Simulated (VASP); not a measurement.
## RuS2: single point with r2SCAN+D3(BJ)

System: RuS2, a slab with vacuum.

```
Ru S
1.0
     1.63776    2.79932    0.00000
     1.63776   -2.79932    0.00000
     1.16315    0.00000  -21.97415
Ru S
1 2
Direct
  0.92840 0.07160 0.00000
  0.28950 0.76170 0.92891
  0.23830 0.71050 0.07109
```

```
Program             : VASP 6.6.1
Task                : single point
Functional          : r2SCAN
Dispersion          : D3(BJ)
Potentials or basis : VASP PAW PBE potentials, release 64 (Ru_pv, S)
Cutoff              : 550 eV
k mesh              : 6 × 6 × 1
Occupations         : fermi-dirac, width 0.0102 eV
Spin                : no spin polarisation
```

| Item | Value |
| --- | --- |
| Largest force | 1.719 eV/Å |
| Band gap on the k mesh | zero (bands 13 and 14 overlap by 1.16 eV) |
| Dispersion energy per atom | -0.109 eV |

Forces on the atoms (eV/Å):
```
Ru   0.000  0.023  0.000
S   -0.005 -0.012 -1.719
S    0.005 -0.012  1.719
```

Levels at points of the mesh, in eV from the Fermi level:
| k point | band 11 | band 12 | band 13 | band 14 | band 15 | band 16 |
| --- | --- | --- | --- | --- | --- | --- |
| (0.00, 0.00, 0.00) | -2.80 | -1.93 | 1.01 | 1.02 | 1.16 | 1.28 |
| (0.50, 0.00, 0.00) | -2.42 | -2.22 | -0.48 | -0.15 | 1.88 | 2.02 |
| (0.50, 0.50, 0.00) | -2.52 | -2.15 | -0.50 | -0.12 | 1.82 | 2.00 |

Wall time 4.5 min on 1 thread of Intel(R) Xeon(R) Processor (Emerald Rapids) (shared host), peak memory 0.41 GiB.

Caveat: the k points lie up to 0.37 Å⁻¹ apart, too coarse for converged energies and pressures of a metal; there is no dipole correction, which matters where the two faces differ; the PAW data sets were made with another functional, which shifts forces and pressure a little.
